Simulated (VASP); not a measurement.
Set up this calculation in VASP 6.6.1, as the native input.

```
Task                   : relaxation of the atoms
Functional             : PBEsol
Potentials or basis    : VASP PAW PBE potentials, release 64 (O, Mg, Ga_d)
Cutoff                 : 520 eV
k mesh                 : 1 × 1 × 1, shifted
Occupations            : fermi-dirac, width 0.05 eV
Spin                   : no spin polarisation
Dipole correction      : no
Further INCAR settings : LREAL = Auto; ALGO = Normal; EDIFF = 1e-07; ISYM = -1; IBRION = 2; EDIFFG = -0.03; NSW = 100
```

The structure of Mg15GaO16 (a cell with a defect) lies in POSCAR:

```
Mg15GaO16
1.0
    8.4288080000      0.0000000000      0.0000000000
    0.0000000000      8.4288080000      0.0000000000
    0.0000000000      0.0000000000      8.4288080000
O Mg Ga
32 30 2
Direct
    0.2485550000      0.9972820000      0.0015550000
    0.2505840000      0.0048540000      0.4992870000
    0.2516470000      0.4994650000      0.9995160000
    0.2468750000      0.4993530000      0.5013260000
    0.7503230000      0.9935530000      0.0002520000
    0.7542080000      0.9992150000      0.5011360000
    0.7494990000      0.4974930000      0.9994240000
    0.7488730000      0.5009930000      0.4973150000
    0.9975780000      0.2500920000      0.9985080000
    0.9938710000      0.2516860000      0.5016490000
    0.0017730000      0.7507470000      0.9960710000
    0.0018340000      0.7511170000      0.5010200000
    0.5066610000      0.2466450000      0.0023000000
    0.5016990000      0.2497580000      0.5025260000
    0.4986120000      0.7499900000      0.9959030000
    0.4998040000      0.7495830000      0.4992800000
    0.9996310000      0.0036180000      0.2519870000
    0.9982390000      0.0011350000      0.7479520000
    0.9978740000      0.4985730000      0.2517570000
    0.9976080000      0.5025530000      0.7491620000
    0.4967650000      0.0046470000      0.2535610000
    0.5007170000      0.9961800000      0.7476990000
    0.5005910000      0.5007790000      0.2551710000
    0.5027360000      0.4959480000      0.7501640000
    0.2518100000      0.2502860000      0.2494730000
    0.2491400000      0.2499010000      0.7513690000
    0.2509270000      0.7480700000      0.2464370000
    0.2514140000      0.7470650000      0.7510700000
    0.7508840000      0.2493580000      0.2417590000
    0.7544800000      0.2530550000      0.7527880000
    0.7513770000      0.7496210000      0.2508480000
    0.7443410000      0.7495590000      0.7501010000
    0.9999730000      0.0001980000      0.0045390000
    0.9999590000      0.9992680000      0.4984300000
    0.0014770000      0.4974300000      0.0030640000
    0.0025750000      0.5009410000      0.4965990000
    0.4986600000      0.9999780000      0.9986790000
    0.4985260000      0.0015830000      0.4983920000
    0.4992860000      0.4977260000      0.0020530000
    0.2538260000      0.2485830000      0.5016070000
    0.2520890000      0.7517830000      0.9977710000
    0.2530660000      0.7491270000      0.4997530000
    0.7482390000      0.2506860000      0.0021930000
    0.7490740000      0.2490060000      0.5010680000
    0.7497610000      0.7487630000      0.9983270000
    0.7487820000      0.7515850000      0.4998210000
    0.2530800000      0.9983260000      0.2504460000
    0.2511850000      0.0028920000      0.7497320000
    0.2514720000      0.5030130000      0.2503590000
    0.2509150000      0.4947840000      0.7481120000
    0.7518780000      0.9991830000      0.2517220000
    0.7472990000      0.0063400000      0.7482530000
    0.7486160000      0.4976370000      0.2438940000
    0.7504340000      0.5011500000      0.7456090000
    0.9982640000      0.2500430000      0.2532440000
    0.9990990000      0.2499030000      0.7505970000
    0.0012660000      0.7501430000      0.2529050000
    0.0040520000      0.7480990000      0.7487470000
    0.4974490000      0.2461890000      0.2475120000
    0.5025670000      0.2467930000      0.7513700000
    0.4978470000      0.7510070000      0.2469020000
    0.5006850000      0.7503250000      0.7450190000
    0.4996370000      0.4991730000      0.4988640000
    0.2551710000      0.2483160000      0.9939700000
```

The input as run:

INCAR

```
  PREC = Accurate
  ENCUT = 520
  EDIFF = 1E-7
  ISMEAR = -1
  SIGMA = 0.05
  LREAL = Auto
  LASPH = True
  NELM = 120
  ALGO = Normal
  ISIF = 2
  LWAVE = False
  LCHARG = False
  GGA = PS
  IBRION = 2
  NSW = 100
  EDIFFG = -0.03
  ISYM = -1
  GGA_COMPAT = False
  NELMIN = 4
```

KPOINTS

```
explicit points
1
Reciprocal
  0.25000000   0.25000000   0.25000000 1
```

Potentials or basis: VASP PAW PBE potentials, release 64 (O, Mg, Ga_d).

Command:

```bash
$ cat potpaw_PBE.64/O/POTCAR potpaw_PBE.64/Mg/POTCAR potpaw_PBE.64/Ga_d/POTCAR > POTCAR
$ mpirun -np 1 vasp_std > vasp.out
```

It gave:

| Item | Value |
| --- | --- |
| Energy gained by relaxing | 16.7 meV/atom |
| Ionic steps | 27 |
| Pressure after relaxing | 2.9 GPa |
| Largest force after relaxing | 0.016 eV/Å |
| Band gap on the k mesh | 1.38 eV |

Caveat: the PAW data sets were made with another functional, which shifts forces and pressure a little.

Run time: 100 min on 1 thread of AMD EPYC 7R13 Processor (Zen 3) (shared host), peak memory 0.67 GiB.
